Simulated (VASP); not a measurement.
# HoAuCl4 (F-43m) in VASP: further runs

Runs on HoAuCl4. Level: PBE. Tasks: single point, relaxation of cell and atoms.

Everything below comes from runs of VASP 6.6.1. Logs are shortened: lines on timing, memory, paths and dates and some standing lists are left out, and cuts for length are marked.

## (1) The cell of the first run

Symmetry: F-43m, No. 216, cubic system. Conventional cell: a = 8.621 Å, b = 8.621 Å, c = 8.621 Å, α = 90.00°, β = 90.00°, γ = 90.00°. Ho (site symmetry -43m) has 12 Cl at 3.57 Å and 4 Au at 3.73 Å within 4.7 Å. Within 4.7 Å of Au (site symmetry -43m) lie 12 Cl at 3.57 Å and 4 Ho at 3.73 Å. Cl (site symmetry 3m) has 6 Cl at 3.05 Å and 3 Ho at 3.57 Å and 3 Au at 3.57 Å within 4.0 Å.

The cell was built from a structure type or drawn by symmetry, and may not be a known phase.

## (2) Single point, PBE, collinear spin

Contents of INCAR:

```
PREC = Accurate
ENCUT = 500
EDIFF = 1E-6
ISMEAR = 0
SIGMA = 0.1
LREAL = False
LASPH = True
NELM = 200
ALGO = Normal
ISIF = 2
LWAVE = False
LCHARG = False
ISPIN = 2
MAGMOM = 0 1 0 0 0 0
LORBIT = 11
LMAXMIX = 6
GGA = PE
NBANDS = 37
GGA_COMPAT = False
```

Contents of KPOINTS:

```
regular mesh
0
Gamma
  4 4 4
```

Contents of POSCAR:

```
HoAuCl4
1.0
    0.0000000000      4.3104372700      4.3104372700
    4.3104372700      0.0000000000      4.3104372700
    4.3104372700      4.3104372700      0.0000000000
Ho Au Cl
1 1 4
Direct
    0.7500000000      0.7500000000      0.7500000000
    0.0000000000      0.0000000000      0.0000000000
    0.8749721900      0.3750092700      0.3750092700
    0.3750092700      0.3750092700      0.3750092700
    0.3750092700      0.8749721900      0.3750092700
    0.3750092700      0.3750092700      0.8749721900
```

Potentials or basis: VASP PAW PBE potentials, release 64 (Ho_3, Au, Cl), 4f in core.

On the command line:

```
cat potpaw_PBE.64/Ho_3/POTCAR potpaw_PBE.64/Au/POTCAR potpaw_PBE.64/Cl/POTCAR > POTCAR
mpirun -np 1 vasp_std > vasp.out
```

OUTCAR:

```text
PREC = Accurate
   ENCUT = 500
   EDIFF = 1E-6
   ISMEAR = 0
   LREAL = False
   LASPH = True
   NELM = 200
   ISIF = 2
   ISPIN = 2
   LORBIT = 11
   GGA = PE

 ion  position               nearest neighbor table
   1  0.750  0.750  0.750-
   2  0.000  0.000  0.000-
   3  0.875  0.375  0.375-
   4  0.375  0.375  0.375-
   5  0.375  0.875  0.375-
   6  0.375  0.375  0.875-

  LATTYP: Found a face centered cubic cell.
 ALAT       =     8.6208745400

  Lattice vectors:

 A1 = (   0.0000000000,   4.3104372700,   4.3104372700)
 A2 = (   4.3104372700,   0.0000000000,   4.3104372700)
 A3 = (   4.3104372700,   4.3104372700,   0.0000000000)

Analysis of symmetry for initial positions (statically):
=====================================================================
 Subroutine PRICEL returns:
 Original cell was already a primitive cell.

 Routine SETGRP: Setting up the symmetry group for a
 face centered cubic supercell.

 Subroutine GETGRP returns: Found 24 space group operations
 (whereof 24 operations were pure point group operations)
 out of a pool of 48 trial point group operations.

The static configuration has the point symmetry T_d .

Analysis of symmetry for dynamics (positions and initial velocities):
=====================================================================
 Subroutine PRICEL returns:
 Original cell was already a primitive cell.

 Routine SETGRP: Setting up the symmetry group for a
 face centered cubic supercell.

 Subroutine GETGRP returns: Found 24 space group operations
 (whereof 24 operations were pure point group operations)
 out of a pool of 48 trial point group operations.

The dynamic configuration has the point symmetry T_d .

Analysis of structural, dynamic, and magnetic symmetry:
=====================================================================
 Subroutine PRICEL returns:
 Original cell was already a primitive cell.

 Routine SETGRP: Setting up the symmetry group for a
 face centered cubic supercell.

 Subroutine GETGRP returns: Found 24 space group operations
 (whereof 24 operations were pure point group operations)
 out of a pool of 48 trial point group operations.

The overall configuration has the point symmetry T_d .

 Subroutine INISYM returns: Found 24 space group operations
 (whereof 24 operations are pure point group operations),
 and found     1 'primitive' translations

----------------------------------------------------------------------------------------

                                     Primitive cell

  volume of cell :     160.1747

  direct lattice vectors                    reciprocal lattice vectors
     0.000000000  4.310437270  4.310437270    -0.115997512  0.115997512  0.115997512
     4.310437270  0.000000000  4.310437270     0.115997512 -0.115997512  0.115997512
     4.310437270  4.310437270  0.000000000     0.115997512  0.115997512 -0.115997512

  length of vectors
     6.095878847  6.095878847  6.095878847     0.200913585  0.200913585  0.200913585

  position of ions in fractional coordinates (direct lattice)
     0.750000000  0.750000000  0.750000000
     0.000000000  0.000000000  0.000000000
     0.874972190  0.375009270  0.375009270
     0.375009270  0.375009270  0.375009270
     0.375009270  0.874972190  0.375009270
     0.375009270  0.375009270  0.874972190

  ion indices of the primitive-cell ions
   primitive index   ion index
                 1           1
                 2           2
                 3           3
                 4           4
                 5           5
                 6           6

----------------------------------------------------------------------------------------

 KPOINTS: regular mesh

Automatic generation of k-mesh.
 Grid dimensions read from file:
 generate k-points for:    4    4    4

 Generating k-lattice:

  Cartesian coordinates                     Fractional coordinates (reciprocal lattice)
    -0.028999378  0.028999378  0.028999378     0.250000000  0.000000000  0.000000000
     0.028999378 -0.028999378  0.028999378     0.000000000  0.250000000  0.000000000
     0.028999378  0.028999378 -0.028999378     0.000000000  0.000000000  0.250000000

  Length of vectors
     0.050228396  0.050228396  0.050228396

  Shift w.r.t. Gamma in fractional coordinates (k-lattice)
     0.000000000  0.000000000  0.000000000

 Subroutine IBZKPT returns following result:
 ===========================================

 Found      8 irreducible k-points:

 Following reciprocal coordinates:
            Coordinates               Weight
  0.000000  0.000000  0.000000      1.000000
  0.250000  0.000000  0.000000      8.000000
  0.500000  0.000000  0.000000      4.000000
  0.250000  0.250000  0.000000      6.000000
  0.500000  0.250000  0.000000     24.000000
 -0.250000  0.250000  0.000000     12.000000
  0.500000  0.500000  0.000000      3.000000
 -0.250000  0.500000  0.250000      6.000000
   k-points           NKPTS =      8   k-points in BZ     NKDIM =      8   number of bands    NBANDS=     37
   number of dos      NEDOS =    301   number of ions     NIONS =      6
   total plane-waves  NPLWV = 110592
   dimension x,y,z NGX =    48 NGY =   48 NGZ =   48
   dimension x,y,z NGXF=    96 NGYF=   96 NGZF=   96
   ions per type =               1   1   4
   NGX,Y,Z   is equivalent  to a cutoff of  13.09, 13.09, 13.09 a.u.
   NGXF,Y,Z  is equivalent  to a cutoff of  26.18, 26.18, 26.18 a.u.
 SYSTEM =  unknown system
   PREC   = accura    normal or accurate (medium, high low for compatibility)
   ISTART =      0    job   : 0-new  1-cont  2-samecut
   ICHARG =      2    charge: 1-file 2-atom 10-const
   ISPIN  =      2    spin polarized calculation?
   LNONCOLLINEAR =      F non collinear calculations
   LSORBIT =      F    spin-orbit coupling
   LASPH  =      T    aspherical Exc in radial PAW
   ENCUT  =  500.0 eV  36.75 Ry    6.06 a.u.  11.11 11.11 11.11*2*pi/ulx,y,z
   NELM   =    200;   NELMIN=  2; NELMDL= -5     # of ELM steps
   EDIFF  = 0.1E-05   stopping-criterion for ELM
   LREAL  =      F    real-space projection
   EDIFFG = 0.1E-04   stopping-criterion for IOM
   NSW    =      0    number of steps for IOM
   IBRION =     -1    ionic relax: 0-MD 1-quasi-New 2-CG
   NFREE  =      0    steps in history (QN), initial steepest desc. (CG)
   ISIF   =      2    stress and relaxation
   ISYM   =      2    0-nonsym 1-usesym 2-fastsym
   POTIM  = 0.5000    time-step for ionic-motion
   TEBEG  =    0.0;   TEEND  =   0.0 temperature during run
   PSTRESS=    0.0 pullay stress
   NELECT =      48.0000    total number of electrons
   NUPDOWN=      -1.0000    fix difference up-down
   EMIN   =  10.00;   EMAX   =-10.00  energy-range for DOS
   EFERMI =   0.00;   METHOD = LEGACY
   ISMEAR =     0;   SIGMA  =   0.10  broadening in eV -4-tet -1-fermi 0-gaus
   EFERMI_NEDOS =   21; number of points for ismear=-14 and -15
   IALGO  =     38    algorithm
   IMIX   =      4    mixing-type and parameters
     AMIX     =   0.40;   BMIX     =  1.00
     AMIX_MAG =   1.60;   BMIX_MAG =  1.00
  volume/ion in A,a.u.               =      26.70       180.15
  Fermi-wavevector in a.u.,A,eV,Ry     =   1.095529  2.070250 16.329495  1.200184
  Thomas-Fermi vector in A             =   2.231854
   LORBIT       =     11    0 simple, 1 ext, 2 COOP (PROOUT), +10 PAW based schemes
   GGA     = PE    functional components
   LHFCALC =     F    Hartree Fock is set to
   AEXX    =    0.0000 exact exchange contribution
   IVDW    =     0    specifies the selected vdW correction
   LEPSILON=     F    determine dielectric tensor
   LRPA    =     F    only Hartree local field effects (RPA)
 spin polarized calculation
 Gauss-broadening in eV      SIGMA  =   0.10
  energy-cutoff  :      500.00
  volume of cell :      160.17
 maximum number of plane-waves:      4092
 NGX is ok and might be reduce to    48
   NGX = 23   NGY = 23   NGZ = 23

 number of electron      47.9999998 magnetization       0.0111325

 number of electron      47.9999998 magnetization      -1.7465337

 Free energy of the ion-electron system (eV)
  ---------------------------------------------------
  ext. energy  EPLUGINS =         0.00000000
  ---------------------------------------------------
  free energy    TOTEN  =       -15.20545505 eV

  energy without entropy =      -15.17943150  energy(sigma->0) =      -15.19244327

 E-fermi :   2.0957     XC(G=0):  -9.1155

 val. band max:        2.0744309665   @ k =  -0.2500   0.2500   0.0000
 cond. band min:       2.0976361588   @ k =   0.2500   0.2500   0.0000
 fundamental gap:      0.0232051923
 Fermi energy:         2.0956598204

 spin component 1

 k-point     1 :       0.0000    0.0000    0.0000
  band No.  band energies     occupation
      1     -24.3915      1.00000
      2     -24.3915      1.00000
      3     -24.3915      1.00000
      4     -12.6824      1.00000
      5     -11.2792      1.00000
      6     -11.2792      1.00000
[... 301 lines left out ...]
     35       9.7437      0.00000
     36      10.5823      0.00000
 Fermi energy:         2.0956598204

 spin component 2

 k-point     1 :       0.0000    0.0000    0.0000
  band No.  band energies     occupation
      1     -24.4017      1.00000
      2     -24.4017      1.00000
      3     -24.4017      1.00000
      4     -13.0897      1.00000
      5     -11.7046      1.00000
      6     -11.7046      1.00000
[... 301 lines left out ...]
     35       9.6796      0.00000
     36      10.5088      0.00000
 [bands above 36 left out]

------------------------ aborting loop because EDIFF is reached ----------------------------------------

  FORCE on cell =-STRESS in cart. coord.  units (eV):
  Direction    XX          YY          ZZ          XY          YZ          ZX
  --------------------------------------------------------------------------------------
  -------------------------------------------------------------------------------------
  Total       -5.5642343     -5.5642343     -5.5642343      0.0000000      0.0000000     -0.0000000
  in kB      -55.6572839    -55.6572839    -55.6572839      0.0000000      0.0000000     -0.0000000
  external PRESSURE =     -55.6572839 kB  Pullay stress =       0.0000000 kB

 VOLUME and BASIS-vectors are now :
 -----------------------------------------------------------------------------
  energy-cutoff  :      500.00
  volume of cell :      160.17
      direct lattice vectors                 reciprocal lattice vectors
     0.000000000  4.310437270  4.310437270    -0.115997512  0.115997512  0.115997512
     4.310437270  0.000000000  4.310437270     0.115997512 -0.115997512  0.115997512
     4.310437270  4.310437270  0.000000000     0.115997512  0.115997512 -0.115997512

 POSITION                                       TOTAL-FORCE (eV/Angst)
 -----------------------------------------------------------------------------------
      6.46566      6.46566      6.46566        -0.000000     -0.000000     -0.000000
      0.00000      0.00000      0.00000        -0.000000     -0.000000     -0.000000
      3.23291      5.38797      5.38797        -0.005584      0.005584      0.005584
      3.23291      3.23291      3.23291        -0.005584     -0.005584     -0.005584
      5.38797      3.23291      5.38797         0.005584     -0.005584      0.005584
      5.38797      5.38797      3.23291         0.005584      0.005584     -0.005584
 -----------------------------------------------------------------------------------
    total drift:                                0.000000      0.000000      0.000000

  FREE ENERGIE OF THE ION-ELECTRON SYSTEM (eV)
  ---------------------------------------------------
  free  energy   TOTEN  =       -15.2054550463 eV

  energy  without entropy=      -15.1794315011  energy(sigma->0) =      -15.19244327

 total charge

# of ion       s       p       d       tot
------------------------------------------
    1        0.165   6.133   0.496   6.794
    2        0.599   0.039   8.841   9.479
    3        1.625   3.381   0.000   5.006
    4        1.625   3.381   0.000   5.006
    5        1.625   3.381   0.000   5.006
    6        1.625   3.381   0.000   5.006
--------------------------------------------------
tot          7.265  19.694   9.337  36.297

 magnetization (x)

# of ion       s       p       d       tot
------------------------------------------
    1        0.003  -0.000  -0.020  -0.017
    2       -0.075   0.000   0.001  -0.074
    3       -0.007  -0.322   0.000  -0.330
    4       -0.007  -0.322   0.000  -0.330
    5       -0.007  -0.322   0.000  -0.330
    6       -0.007  -0.322   0.000  -0.330
--------------------------------------------------
tot         -0.101  -1.289  -0.019  -1.409
```

Wall time 2 min (1 thread of Intel Xeon 6975P-C (Granite Rapids), shared host); peak memory 0.45 GiB.

Results:

- Free energy: -15.2055 eV
- Pressure: -5.6 GPa
- Net moment: -1.75 μB per cell
- Site moments: Ho -0.02; Au -0.07; Cl -0.33 μB
- Valence electrons inside the program's atomic spheres: Ho 6.79; Au 9.48; Cl 5.01

Caveat: the magnetic or orbital state may not be the lowest; the cell stands under tension; spin-orbit coupling is left out, which moves the levels of the heavy elements; the 4f electrons are frozen in the core, so they carry no moment and show no levels. With open d or f shells a metallic result of PBE can be an artefact of self-interaction; +U or a hybrid may open a gap.

## (3) Relaxation of cell and atoms, PBE

This run uses another cell than the first one, of 22.04 Å³/atom.

Contents of INCAR:

```
SYSTEM = HoAuCl4
ALGO = Normal
EDIFF = 1E-7
EDIFFG = -0.01
ENCUT = 500
GGA = PE
GGA_COMPAT = .False.
IBRION = 2
ISIF = 3
ISMEAR = 0
LASPH = .True.
LCHARG = .False.
LMAXMIX = 6
LREAL = .False.
LWAVE = .False.
NELM = 200
NELMIN = 4
NSW = 100
PREC = Accurate
SIGMA = 0.1
```

Contents of KPOINTS:

```
k-points
0
Gamma
  8 8 8
  0 0 0
```

Contents of POSCAR:

```
HoAuCl4
1.0
    0.0000000000      4.0436383432      4.0436383432
    4.0436383432      0.0000000000      4.0436383432
    4.0436383432      4.0436383432      0.0000000000
Ho Au Cl
1 1 4
Direct
    0.2500000000      0.2500000000      0.2500000000
    0.0000000000      0.0000000000      0.0000000000
    0.6248892689      0.6248892689      0.1253321932
    0.6248892689      0.1253321932      0.6248892689
    0.1253321932      0.6248892689      0.6248892689
    0.6248892689      0.6248892689      0.6248892689
```

Potentials or basis: VASP PAW PBE potentials, release 64 (Ho_3, Au, Cl), 4f in core.

On the command line:

```
cat potpaw_PBE.64/Ho_3/POTCAR potpaw_PBE.64/Au/POTCAR potpaw_PBE.64/Cl/POTCAR > POTCAR
mpirun -np 1 vasp_std > vasp.out
```

It took 2.5 min on 1 thread of Intel Xeon 6975P-C (Granite Rapids), shared host; peak memory 0.33 GiB.

The run converged. Its results:

| Item | Value |
| --- | --- |
| Free energy | -15.6508 eV |
| Relaxed volume | 22.11 Å³/atom |
| Relaxed cell | a = 5.725 Å, b = 5.725 Å, c = 5.725 Å, α = 60.00°, β = 60.00°, γ = 60.00° |
| Space group after relaxing (to 0.1 Å) | F-43m (No. 216) |
| Energy gained by relaxing | 0.1 meV/atom |
| Ionic steps | 2 |
| Pressure after relaxing | 0.0 GPa |
| Largest force after relaxing | 0.009 eV/Å |
| Band gap on the k mesh | zero (bands 24 and 25 overlap by 0.29 eV) |

Forces in eV/Å, atoms in the order of the input:
```
Ho   0.000  0.000  0.000
Au   0.000  0.000  0.000
Cl  -0.005 -0.005  0.005
Cl  -0.005  0.005 -0.005
Cl   0.005 -0.005 -0.005
Cl   0.005  0.005  0.005
```

The path:
| step | energy change (eV) | largest force (eV/Å) | pressure (GPa) | volume (Å³) |
| --- | --- | --- | --- | --- |
| 1 | 0.0000 | 0.0570 | 0.17 | 132.24 |
| 2 | -0.0006 | 0.0092 | 0.01 | 132.67 |

Final structure:
```
Ho Au Cl
1.0
     0.00000    4.04808    4.04808
     4.04808    0.00000    4.04808
     4.04808    4.04808    0.00000
Ho Au Cl
1 1 4
Direct
  0.25000 0.25000 0.25000
  0.00000 0.00000 0.00000
  0.62509 0.62509 0.12474
  0.62509 0.12474 0.62509
  0.12474 0.62509 0.62509
  0.62509 0.62509 0.62509
```

Levels at points of the mesh, in eV from the Fermi level:
| k point | band 20 | band 21 | band 22 | band 23 | band 24 | band 25 | band 26 | band 27 | band 28 |
| --- | --- | --- | --- | --- | --- | --- | --- | --- | --- |
| (0.00, 0.00, 0.00) | -0.69 | -0.69 | -0.69 | 0.27 | 0.27 | 0.27 | 2.24 | 2.24 | 2.24 |
| (0.50, 0.00, 0.00) | -1.67 | -1.67 | -0.67 | -0.50 | 0.13 | 0.13 | 2.31 | 2.37 | 2.37 |
| (0.50, 0.50, 0.00) | -2.10 | -2.04 | -1.31 | -0.03 | -0.03 | 0.34 | 1.89 | 2.13 | 2.13 |

Caveat: spin-orbit coupling is left out, which moves the levels of the heavy elements; the 4f electrons are frozen in the core, so they carry no moment and show no levels; the run has no spin polarisation. Spin polarisation is off, so any magnetic state and its effect on volume and gap are missing.
